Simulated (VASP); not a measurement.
# C in VASP: notebook, part 2 of 2

VASP 6.6.1.

### Step 4. Single point, PBE

This run uses another cell than the first one.

The input, INCAR:

```
PREC = Accurate ; ENCUT = 520
EDIFF = 1E-6 ; ISMEAR = 0
SIGMA = 0.1 ; LREAL = F
LASPH = T ; NELM = 120
ALGO = Normal ; ISIF = 2
LWAVE = F ; LCHARG = F
LDIPOL = T ; IDIPOL = 3
DIPOL = 0.5 0.5 0.500 ; GGA = PE
NBANDS = 11 ; GGA_COMPAT = F
NELMDL = -8
```

The input, KPOINTS:

```
regular mesh
0
Gamma
  21 21 1
```

The input, POSCAR:

```
C
1.0
    2.4100000000      0.0000000000      0.0000000000
   -1.2050000000      2.0871212231      0.0000000000
    0.0000000000      0.0000000000     28.0000000000
C
2
Direct
    0.3333333333      0.6666666667      0.5127500000
    0.6666666667      0.3333333333      0.4872500000
```

Potentials or basis: VASP PAW PBE potentials, release 64 (C).

Command:

```bash
cat potpaw_PBE.64/C/POTCAR > POTCAR
mpirun -np 1 vasp_std > vasp.out
```

OUTCAR:

```text
PREC = Accurate
   ENCUT = 520
   EDIFF = 1E-6
   ISMEAR = 0
   LREAL = F
   LASPH = T
   NELM = 120
   ISIF = 2
   GGA = PE
   NELMDL = -8

 ion  position               nearest neighbor table
   1  0.333  0.667  0.513-   2 1.56   2 1.56   2 1.56
   2  0.667  0.333  0.487-   1 1.56   1 1.56   1 1.56

  LATTYP: Found a hexagonal cell.
 ALAT       =     2.4100000000
 C/A-ratio  =    11.6182572614

  Lattice vectors:

 A1 = (   2.4100000000,   0.0000000000,   0.0000000000)
 A2 = (  -1.2050000000,   2.0871212231,   0.0000000000)
 A3 = (   0.0000000000,   0.0000000000,  28.0000000000)

Analysis of symmetry for initial positions (statically):
=====================================================================
 Subroutine PRICEL returns:
 Original cell was already a primitive cell.

 Routine SETGRP: Setting up the symmetry group for a
 hexagonal supercell.

 Subroutine GETGRP returns: Found 12 space group operations
 (whereof 12 operations were pure point group operations)
 out of a pool of 24 trial point group operations.

The static configuration has the point symmetry D_3d.

Analysis of symmetry for dynamics (positions and initial velocities):
=====================================================================
 Subroutine PRICEL returns:
 Original cell was already a primitive cell.

 Routine SETGRP: Setting up the symmetry group for a
 hexagonal supercell.

 Subroutine GETGRP returns: Found 12 space group operations
 (whereof 12 operations were pure point group operations)
 out of a pool of 24 trial point group operations.

The dynamic configuration has the point symmetry D_3d.

 Subroutine INISYM returns: Found 12 space group operations
 (whereof 12 operations are pure point group operations),
 and found     1 'primitive' translations

----------------------------------------------------------------------------------------

                                     Primitive cell

  volume of cell :     140.8389

  direct lattice vectors                    reciprocal lattice vectors
     2.410000000  0.000000000  0.000000000     0.414937759  0.239564427  0.000000000
    -1.205000000  2.087121223  0.000000000     0.000000000  0.479128854  0.000000000
     0.000000000  0.000000000 28.000000000     0.000000000  0.000000000  0.035714286

  length of vectors
     2.410000000  2.410000000 28.000000000     0.479128854  0.479128854  0.035714286

  position of ions in fractional coordinates (direct lattice)
     0.333333333  0.666666667  0.512750000
     0.666666667  0.333333333  0.487250000

  ion indices of the primitive-cell ions
   primitive index   ion index
                 1           1
                 2           2

----------------------------------------------------------------------------------------

 KPOINTS: regular mesh

Automatic generation of k-mesh.
 Grid dimensions read from file:
 generate k-points for:   21   21    1

 Generating k-lattice:

  Cartesian coordinates                     Fractional coordinates (reciprocal lattice)
     0.019758941  0.011407830  0.000000000     0.047619048  0.000000000  0.000000000
     0.000000000  0.022815660  0.000000000     0.000000000  0.047619048  0.000000000
     0.000000000  0.000000000  0.035714286     0.000000000  0.000000000  1.000000000

  Length of vectors
[... 44 lines left out ...]
   NGXF,Y,Z  is equivalent  to a cutoff of  24.83, 24.83, 24.94 a.u.
 SYSTEM =  unknown system
   PREC   = accura    normal or accurate (medium, high low for compatibility)
   ISTART =      0    job   : 0-new  1-cont  2-samecut
   ICHARG =      2    charge: 1-file 2-atom 10-const
   ISPIN  =      1    spin polarized calculation?
   LNONCOLLINEAR =      F non collinear calculations
   LSORBIT =      F    spin-orbit coupling
   LASPH  =      T    aspherical Exc in radial PAW
   ENCUT  =  520.0 eV  38.22 Ry    6.18 a.u.   4.48  4.48 52.06*2*pi/ulx,y,z
   NELM   =    120;   NELMIN=  2; NELMDL= -8     # of ELM steps
   EDIFF  = 0.1E-05   stopping-criterion for ELM
   LREAL  =      F    real-space projection
   EDIFFG = 0.1E-04   stopping-criterion for IOM
   NSW    =      0    number of steps for IOM
   IBRION =     -1    ionic relax: 0-MD 1-quasi-New 2-CG
   NFREE  =      0    steps in history (QN), initial steepest desc. (CG)
   ISIF   =      2    stress and relaxation
   ISYM   =      2    0-nonsym 1-usesym 2-fastsym
   POTIM  = 0.5000    time-step for ionic-motion
   TEBEG  =    0.0;   TEEND  =   0.0 temperature during run
   PSTRESS=    0.0 pullay stress
   NELECT =       8.0000    total number of electrons
   NUPDOWN=      -1.0000    fix difference up-down
   EMIN   =  10.00;   EMAX   =-10.00  energy-range for DOS
   EFERMI =   0.00;   METHOD = LEGACY
   ISMEAR =     0;   SIGMA  =   0.10  broadening in eV -4-tet -1-fermi 0-gaus
   EFERMI_NEDOS =   21; number of points for ismear=-14 and -15
   IALGO  =     38    algorithm
   IMIX   =      4    mixing-type and parameters
     AMIX     =   0.40;   BMIX     =  1.00
     AMIX_MAG =   1.60;   BMIX_MAG =  1.00
  volume/ion in A,a.u.               =      70.42       475.21
  Fermi-wavevector in a.u.,A,eV,Ry     =   0.629309  1.189221  5.388312  0.396030
  Thomas-Fermi vector in A             =   1.691554
   LORBIT       =      0    0 simple, 1 ext, 2 COOP (PROOUT), +10 PAW based schemes
   GGA     = PE    functional components
   LHFCALC =     F    Hartree Fock is set to
   AEXX    =    0.0000 exact exchange contribution
   IVDW    =     0    specifies the selected vdW correction
   LEPSILON=     F    determine dielectric tensor
   LRPA    =     F    only Hartree local field effects (RPA)
 non-spin polarized calculation
 Gauss-broadening in eV      SIGMA  =   0.10
  energy-cutoff  :      520.00
  volume of cell :      140.84
 maximum number of plane-waves:      3879
 NGX is ok and might be reduce to    18

 dipolmoment           0.000000      0.000000      0.000000 electrons x Angstroem

 number of electron       8.0000001 magnetization

 dipolmoment           0.000000      0.000000     -0.000000 electrons x Angstroem

 Free energy of the ion-electron system (eV)
  ---------------------------------------------------
  ext. energy  EPLUGINS =         0.00000000
  ---------------------------------------------------
  free energy    TOTEN  =       -14.08475281 eV

  energy without entropy =      -14.07723322  energy(sigma->0) =      -14.08099301

 E-fermi :  -3.4304     XC(G=0):  -1.7117

 val. band max:       -3.4424587688   @ k =   0.4286   0.1429   0.0000
 cond. band min:      -3.4098790066   @ k =   0.4286   0.0952   0.0000
 fundamental gap:      0.0325797622
 Fermi energy:        -3.4303750061

 k-point     1 :       0.0000    0.0000    0.0000
  band No.  band energies     occupation
      1     -21.8928      2.00000
      2     -10.8590      2.00000
      3      -3.2758      0.02883
      4      -2.5939      0.00000
      5      -2.5939      0.00000
      6       0.8991      0.00000
      7       1.0842      0.00000
      8       1.4138      0.00000
      9       1.5412      0.00000
     10       2.2875      0.00000
     11       2.5825      0.00000
[... 309 lines left out ...]
 k-point    24 :       0.1905    0.0952    0.0000
  band No.  band energies     occupation
      1     -20.2246      2.00000
      2      -9.2249      2.00000
      3      -7.6249      2.00000
      4      -5.4087      2.00000
      5      -2.2346      0.00000
      6       3.0531      0.00000
      7       3.1431      0.00000
      8       3.4161      0.00000
      9       3.7192      0.00000
     10       4.1639      0.00000
     11       4.7475      0.00000

 [... further k-points ...]

------------------------ aborting loop because EDIFF is reached ----------------------------------------

 vacuum level on the upper side and lower side of the slab       (xc-potential included)        -0.009        -0.009

  FORCE on cell =-STRESS in cart. coord.  units (eV):
  Direction    XX          YY          ZZ          XY          YZ          ZX
  --------------------------------------------------------------------------------------
  -------------------------------------------------------------------------------------
  Total        3.1660093      3.1660093     -7.5737226      0.0000000      0.0000000      0.0000000
  in kB       36.0163772     36.0163772    -86.1583209      0.0000000      0.0000000      0.0000000
  external PRESSURE =      -4.7085221 kB  Pullay stress =       0.0000000 kB

 VOLUME and BASIS-vectors are now :
 -----------------------------------------------------------------------------
  energy-cutoff  :      520.00
  volume of cell :      140.84
      direct lattice vectors                 reciprocal lattice vectors
     2.410000000  0.000000000  0.000000000     0.414937759  0.239564427  0.000000000
    -1.205000000  2.087121223  0.000000000     0.000000000  0.479128854  0.000000000
     0.000000000  0.000000000 28.000000000     0.000000000  0.000000000  0.035714286

 POSITION                                       TOTAL-FORCE (eV/Angst)
 -----------------------------------------------------------------------------------
     -0.00000      1.39141     14.35700         0.000000      0.000000    -10.591421
      1.20500      0.69571     13.64300        -0.000000      0.000000     10.591421
 -----------------------------------------------------------------------------------
    total drift:                               -0.000000      0.000000     -0.000000

  FREE ENERGIE OF THE ION-ELECTRON SYSTEM (eV)
  ---------------------------------------------------
  free  energy   TOTEN  =       -14.0847528066 eV

  energy  without entropy=      -14.0772332191  energy(sigma->0) =      -14.08099301

 vacuum level on the upper side and lower side of the slab         1.118         1.118
```

stdout:

```text
POSCAR found type information on POSCAR C
 POSCAR found :  1 types and       2 ions
 scaLAPACK will be used
 LDA part: xc-table for (Slater+PW92), standard interpolation
 POSCAR, INCAR and KPOINTS ok, starting setup
 FFT: planning ... GRIDC
 FFT: planning ... GRID_SOFT
 FFT: planning ... GRID
 WAVECAR not read
 entering main loop
```

Run time: 2.1 min. Hardware: 1 thread of AMD EPYC (Zen 4), shared host; peak memory 0.23 GiB.

What came out:

```yaml
Free_energy: -14.0848 eV
Largest_force: 10.591 eV/Å
Band_gap_on_the_k_mesh: zero (bands 4 and 5 overlap by 1.36 eV)
```

Forces in eV/Å, atoms in the order of the input:
```
C     0.000   0.000 -10.591
C     0.000   0.000  10.591
```

### Step 5. Single point, PBE

This run uses another cell than the first one.

The input, INCAR:

```
SYSTEM = C
PREC     = Accurate       ! precision mode
ENCUT    = 520            ! plane-wave cutoff, eV
EDIFF    = 1E-6           ! SCF threshold, eV
ISMEAR   = 0              ! smearing method
SIGMA    = 0.1            ! smearing width, eV
LREAL    = .FALSE.        ! projectors in reciprocal space
LASPH    = .TRUE.         ! aspherical terms in the spheres
NELM     = 120            ! most SCF steps
ALGO     = Normal         ! electronic algorithm
ISIF     = 2              ! what is computed and relaxed
LWAVE    = .FALSE.        ! write WAVECAR
LCHARG   = .FALSE.        ! write CHGCAR
LDIPOL   = .TRUE.       
IDIPOL   = 3            
DIPOL    = 0.5 0.5 0.500
GGA      = PE             ! functional
NBANDS   = 11             ! bands
GGA_COMPAT= .FALSE.      
NELMDL   = -8
```

The input, KPOINTS:

```
regular mesh
0
G
  21 21 1
  0 0 0
```

The input, POSCAR:

```
C
1.0
    2.4100000000      0.0000000000      0.0000000000
   -1.2050000000      2.0871212231      0.0000000000
    0.0000000000      0.0000000000     28.0000000000
C
2
Direct
    0.3333333333      0.6666666667      0.5025535714
    0.6666666667      0.3333333333      0.4974464286
```

Potentials or basis: VASP PAW PBE potentials, release 64 (C).

Command:

```bash
cat potpaw_PBE.64/C/POTCAR > POTCAR
mpirun -np 1 vasp_std > vasp.out
```

OUTCAR:

```text
SYSTEM = C
   PREC = Accurate
   ENCUT = 520
   EDIFF = 1E-6
   ISMEAR = 0
   LREAL = .FALSE.
   LASPH = .TRUE.
   NELM = 120
   ISIF = 2
   GGA = PE
   NELMDL = -8

 ion  position               nearest neighbor table
   1  0.333  0.667  0.503-   2 1.40   2 1.40   2 1.40
   2  0.667  0.333  0.497-   1 1.40   1 1.40   1 1.40

  LATTYP: Found a hexagonal cell.
 ALAT       =     2.4100000000
 C/A-ratio  =    11.6182572614

  Lattice vectors:

 A1 = (   2.4100000000,   0.0000000000,   0.0000000000)
 A2 = (  -1.2050000000,   2.0871212231,   0.0000000000)
 A3 = (   0.0000000000,   0.0000000000,  28.0000000000)

Analysis of symmetry for initial positions (statically):
=====================================================================
 Subroutine PRICEL returns:
 Original cell was already a primitive cell.

 Routine SETGRP: Setting up the symmetry group for a
 hexagonal supercell.

 Subroutine GETGRP returns: Found 12 space group operations
 (whereof 12 operations were pure point group operations)
 out of a pool of 24 trial point group operations.

The static configuration has the point symmetry D_3d.

Analysis of symmetry for dynamics (positions and initial velocities):
=====================================================================
 Subroutine PRICEL returns:
 Original cell was already a primitive cell.

 Routine SETGRP: Setting up the symmetry group for a
 hexagonal supercell.

 Subroutine GETGRP returns: Found 12 space group operations
 (whereof 12 operations were pure point group operations)
 out of a pool of 24 trial point group operations.

The dynamic configuration has the point symmetry D_3d.

 Subroutine INISYM returns: Found 12 space group operations
 (whereof 12 operations are pure point group operations),
 and found     1 'primitive' translations

----------------------------------------------------------------------------------------

[... 126 lines left out ...]
  volume of cell :      140.84
 maximum number of plane-waves:      3879
 NGX is ok and might be reduce to    18

 dipolmoment           0.000000      0.000000      0.000000 electrons x Angstroem

 number of electron       8.0000001 magnetization

 dipolmoment           0.000000      0.000000     -0.000000 electrons x Angstroem

 Free energy of the ion-electron system (eV)
  ---------------------------------------------------
  ext. energy  EPLUGINS =         0.00000000
  ---------------------------------------------------
  free energy    TOTEN  =       -18.20187524 eV

  energy without entropy =      -18.20136351  energy(sigma->0) =      -18.20161937

 E-fermi :  -2.9964     XC(G=0):  -1.5856

 val. band max:       -2.9964479412   @ k =   0.3333   0.3333   0.0000
 cond. band min:      -2.9964479387   @ k =   0.3333   0.3333   0.0000
 fundamental gap:      0.0000000025
 Fermi energy:        -2.9964479399

 k-point     1 :       0.0000    0.0000    0.0000
  band No.  band energies     occupation
      1     -22.9811      2.00000
      2     -10.9939      2.00000
      3      -5.7737      2.00000
      4      -5.7737      2.00000
      5      -0.0134      0.00000
      6       0.8829      0.00000
      7       1.1264      0.00000
      8       1.5140      0.00000
      9       1.7386      0.00000
     10       2.5153      0.00000
     11       2.8288      0.00000
[... 309 lines left out ...]
 k-point    24 :       0.1905    0.0952    0.0000
  band No.  band energies     occupation
      1     -21.4255      2.00000
      2     -10.1318      2.00000
      3      -9.1005      2.00000
      4      -8.4248      2.00000
      5       1.9494      0.00000
      6       3.0394      0.00000
      7       3.3085      0.00000
      8       3.6905      0.00000
      9       3.8168      0.00000
     10       4.4654      0.00000
     11       4.6891      0.00000

 [... further k-points ...]

------------------------ aborting loop because EDIFF is reached ----------------------------------------

 vacuum level on the upper side and lower side of the slab       (xc-potential included)        -0.009        -0.009

  FORCE on cell =-STRESS in cart. coord.  units (eV):
  Direction    XX          YY          ZZ          XY          YZ          ZX
  --------------------------------------------------------------------------------------
  -------------------------------------------------------------------------------------
  Total        3.3218878      3.3218878     -0.3509447      0.0000000     -0.0000000      0.0000000
  in kB       37.7896432     37.7896432     -3.9923310      0.0000000     -0.0000000      0.0000000
  external PRESSURE =      23.8623185 kB  Pullay stress =       0.0000000 kB

 VOLUME and BASIS-vectors are now :
 -----------------------------------------------------------------------------
  energy-cutoff  :      520.00
  volume of cell :      140.84
      direct lattice vectors                 reciprocal lattice vectors
     2.410000000  0.000000000  0.000000000     0.414937759  0.239564427  0.000000000
    -1.205000000  2.087121223  0.000000000     0.000000000  0.479128854  0.000000000
     0.000000000  0.000000000 28.000000000     0.000000000  0.000000000  0.035714286

 POSITION                                       TOTAL-FORCE (eV/Angst)
 -----------------------------------------------------------------------------------
     -0.00000      1.39141     14.07150        -0.000000      0.000000     -2.372703
      1.20500      0.69571     13.92850         0.000000     -0.000000      2.372703
 -----------------------------------------------------------------------------------
    total drift:                                0.000000     -0.000000      0.000000

  FREE ENERGIE OF THE ION-ELECTRON SYSTEM (eV)
  ---------------------------------------------------
  free  energy   TOTEN  =       -18.2018752422 eV

  energy  without entropy=      -18.2013635057  energy(sigma->0) =      -18.20161937

 vacuum level on the upper side and lower side of the slab         1.089         1.089
```

OSZICAR:

```text
N       E                     dE             d eps       ncg     rms          rms(c)
DAV:   1     0.590237485880E+02    0.59024E+02   -0.32144E+03  1128   0.510E+02
DAV:   2    -0.142033210488E+02   -0.73227E+02   -0.59308E+02  1558   0.105E+02
DAV:   3    -0.196581702688E+02   -0.54548E+01   -0.54411E+01  1577   0.406E+01
[... 16 lines left out ...]
DAV:  20    -0.182018656661E+02   -0.18256E-04   -0.31804E-07  1186   0.210E-03    0.430E-04
DAV:  21    -0.182018708721E+02   -0.52060E-05   -0.21195E-08  1325   0.854E-04    0.786E-04
DAV:  22    -0.182018737773E+02   -0.29053E-05   -0.20684E-08  1256   0.635E-04    0.185E-04
DAV:  23    -0.182018750903E+02   -0.13129E-05   -0.67550E-09  1224   0.322E-04    0.996E-05
DAV:  24    -0.182018752422E+02   -0.15196E-06   -0.89278E-10  1341   0.127E-04
   1 F= -.18201875E+02 E0= -.18201619E+02  d E =-.511737E-03
```

It took 1.8 min on 1 thread of Intel Xeon 8481C, shared host; peak memory 0.26 GiB.

Results:

| Quantity | Value |
| --- | --- |
| Free energy | -18.2019 eV |
| Largest force | 2.373 eV/Å |
| Band gap on the k mesh | zero (filled and empty bands touch) |

Forces in eV/Å, atoms in the order of the input:
```
C    0.000  0.000 -2.373
C    0.000  0.000  2.373
```

### Step 6. Overview

```tsv
cell	gap on the mesh (eV)	largest force (eV/Å)
a = 2.220, b = 2.220, c = 28.000 Å, angles 90.0, 90.0, 120.0°, 2 atoms, atomic positions A	none	6.75
a = 2.220, b = 2.220, c = 28.000 Å, angles 90.0, 90.0, 120.0°, 2 atoms, atomic positions B	none	8.80
a = 2.410, b = 2.410, c = 28.000 Å, angles 90.0, 90.0, 120.0°, 2 atoms, atomic positions C	none	10.59
a = 2.410, b = 2.410, c = 28.000 Å, angles 90.0, 90.0, 120.0°, 2 atoms, atomic positions D	none	2.37
```

Alike in all rows: task single point; level PBE; potentials or basis VASP PAW PBE potentials, release 64 (C); no spin polarisation; k mesh 21 × 21 × 1; cutoff (eV) 520; smearing gaussian 0.1 eV.

Absolute energies hang on the potentials; compare differences alone.

The gap in the log of VASP goes by the Fermi energy; the results here count the filled bands.